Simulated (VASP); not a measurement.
Wanted: the native input for a VASP 6.6.1 run.

```
Task                   : single point
Functional             : r2SCAN
Potentials or basis    : VASP PAW PBE potentials, release 64 (Si, O)
Cutoff                 : 520 eV
k mesh                 : 6 × 6 × 4
Occupations            : gaussian, width 0.1 eV
Spin                   : no spin polarisation
Dipole correction      : no
Further INCAR settings : ALGO = Normal; EDIFF = 1e-06; NBANDS = 25
```

SiO2:

```
CELL_PARAMETERS angstrom
3.08879 0.00000 0.00000
0.00000 3.08879 0.00000
0.00000 0.00000 4.49281
ATOMIC_POSITIONS crystal
Si 0.50000 0.50000 0.50000
Si 0.00000 0.00000 0.00000
O 0.00000 0.50000 0.69616
O 0.50000 0.00000 0.80384
O 0.50000 0.00000 0.30384
O 0.00000 0.50000 0.19616
```

The input as run:

POSCAR

```
SiO2
1.0
    3.0887916659      0.0000000000      0.0000000000
    0.0000000000      3.0887916659      0.0000000000
    0.0000000000      0.0000000000      4.4928054746
Si O
2 4
Direct
    0.5000000000      0.5000000000      0.5000000000
    0.0000000000      0.0000000000      0.0000000000
    0.0000000000      0.5000000000      0.6961635351
    0.5000000000      0.0000000000      0.8038364649
    0.5000000000      0.0000000000      0.3038364649
    0.0000000000      0.5000000000      0.1961635351
```

INCAR.step1

```
PREC = Accurate
ENCUT = 520
ISMEAR = 0
SIGMA = 0.1
LREAL = False
LASPH = True
NELM = 60
NBANDS = 25
GGA = PE
ALGO = Normal
EDIFF = 1E-4
LWAVE = True
LCHARG = False
```

INCAR.step2

```
PREC = Accurate
ENCUT = 520
EDIFF = 1E-6
ISMEAR = 0
SIGMA = 0.1
LREAL = False
LASPH = True
NELM = 60
ALGO = Normal
ISIF = 2
LWAVE = False
LCHARG = True
METAGGA = R2SCAN
LMIXTAU = True
LELF = True
LVHAR = True
NBANDS = 25
ISTART = 1
```

KPOINTS

```
Automatic mesh
0
Gamma
  6 6 4
```

Potentials or basis: VASP PAW PBE potentials, release 64 (Si, O).

Launch:

```console
$ cat potpaw_PBE.64/Si/POTCAR potpaw_PBE.64/O/POTCAR > POTCAR
$ cp INCAR.step1 INCAR
$ mpirun -np 1 vasp_std > vasp.out
$ cp INCAR.step2 INCAR
$ mpirun -np 1 vasp_std > vasp.out
```

Results of the run:

```
Pressure               : 27.0 GPa
Largest force          : 2.720 eV/Å
Band gap on the k mesh : 4.46 eV (least direct gap 4.52 eV)
```

Caveat: the stress differs along the axes, from 16 to 49 GPa; the PAW data sets were made with another functional, which shifts forces and pressure a little.

It took 2 min on 1 thread of AMD EPYC 7R43 64-Core Processor (Zen 3), on a shared host, peak memory 0.13 GiB.
